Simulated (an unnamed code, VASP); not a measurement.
Two plane-wave programs on CrAgC4N4

File INCAR:

```
SYSTEM = CrAgC4N4
  PREC = Accurate
  ENCUT = 600
  EDIFF = 1E-6
  ISMEAR = 0
  SIGMA = 0.1
  LREAL = .FALSE.
  LASPH = .TRUE.
  NELM = 150
  ALGO = Fast
  ISIF = 3
  LWAVE = .FALSE.
  LCHARG = .FALSE.
  ISPIN = 2
  MAGMOM = 3 0 0 0 0 0 0 0 0 0
  LORBIT = 11
  LMAXMIX = 4
  GGA = PE
  IBRION = 2
  NSW = 90
  EDIFFG = -0.04
```

Contents of KPOINTS:

```
Automatic mesh
0
G
  4 4 4
  0 0 0
```

The input POSCAR:

```
CrAgC4N4
1.0
    6.0298462100      0.0000000000      0.0000000000
    0.0000000000      6.0298462100      0.0000000000
    0.0000000000      0.0000000000      6.0298462100
Cr Ag C N
1 1 4 4
Direct
    0.5000000000      0.5000000000      0.5000000000
    0.0000000000      0.0000000000      0.0000000000
    0.1936039800      0.1936039800      0.1936039800
    0.1936039800      0.8063960200      0.8063960200
    0.8063960200      0.1936039800      0.8063960200
    0.8063960200      0.8063960200      0.1936039800
    0.3056300300      0.3056300300      0.3056300300
    0.3056300300      0.6943699700      0.6943699700
    0.6943699700      0.3056300300      0.6943699700
    0.6943699700      0.6943699700      0.3056300300
```

Input for the unnamed code:

```yaml
crystal:
  lattice:
    - [6.02984621, 0.0, 0.0]
    - [0.0, 6.02984621, 0.0]
    - [0.0, 0.0, 6.02984621]
  atoms:
    - { symbol: Cr, position: [0.5, 0.5, 0.5], spin: 3.0 }
    - { symbol: Ag, position: [0.0, 0.0, 0.0] }
    - { symbol: C, position: [0.19360398, 0.19360398, 0.19360398] }
    - { symbol: C, position: [0.19360398, 0.80639602, 0.80639602] }
    - { symbol: C, position: [0.80639602, 0.19360398, 0.80639602] }
    - { symbol: C, position: [0.80639602, 0.80639602, 0.19360398] }
    - { symbol: "N", position: [0.30563003, 0.30563003, 0.30563003] }
    - { symbol: "N", position: [0.30563003, 0.69436997, 0.69436997] }
    - { symbol: "N", position: [0.69436997, 0.30563003, 0.69436997] }
    - { symbol: "N", position: [0.69436997, 0.69436997, 0.30563003] }
basis:
  ecutwfc: 420
kpoints:
  mp_grid: { grid: [4, 4, 4] }
hamiltonian:
  xc: pbe
scf:
  occupations: { method: gaussian, width: 0.1 }
  lower_state_search: "off"
output:
  forces: true
  stress: true
  eigenvalues: true
  populations: true
magnetization:
  spin_polarized: true
relax:
  adjacent_minimum: "off"
  f_tol: 0.04
  max_steps: 70
  cell: { stress_tol: 0.4 }
```

Alike in both runs: task relaxation of cell and atoms; functional PBE; k mesh 4 × 4 × 4; occupations gaussian, width 0.1 eV; collinear spin.

|  | VASP | unnamed code |
| --- | --- | --- |
| version | VASP 6.6.1 | unnamed code |
| potentials or method | VASP PAW PBE potentials, release 64 (Cr_pv, Ag, C, N) | scalar-relativistic, plane waves, PAW |
| plane-wave cutoff (eV) | 600 | 420 |
| valence electrons in the cell | 59 | 69 |

```csv
,VASP,unnamed code,unnamed code less VASP
"gap on the k mesh at the Fermi level, each at its own relaxed structure (eV)",none,none,-
net moment per atom (μB),0.30,0.30,0.000
size of the moment on the site where the two differ most (μB),2.66,2.20,-0.462
relaxed volume (Å³/atom),22.22,22.11,-0.105
relaxed length of the cell vector where the two differ most in proportion (Å),6.056,6.047,-0.0096
```

Site moments also hang on the region over which each program counts them. A gap of «none» marks a metal or a gap that the smearing closes. VASP's potentials hold 59 valence electrons a cell and the unnamed code's 69, so a difference there can come from the potentials and not from the codes.

Cost of the runs:

- unnamed code: 74 s of wall time on 1 thread of an Intel Xeon Platinum 8488C (Sapphire Rapids), started by `dft run input.yaml --threads 1 --pin off --max-ram 2560MiB --backend cpu --events-out ev --progress --plain --runs-dir out`.

Each run was timed once on a shared host, so it is rough. The unnamed code's time covers its whole relaxation, of 5 steps. The unnamed code was a development build.
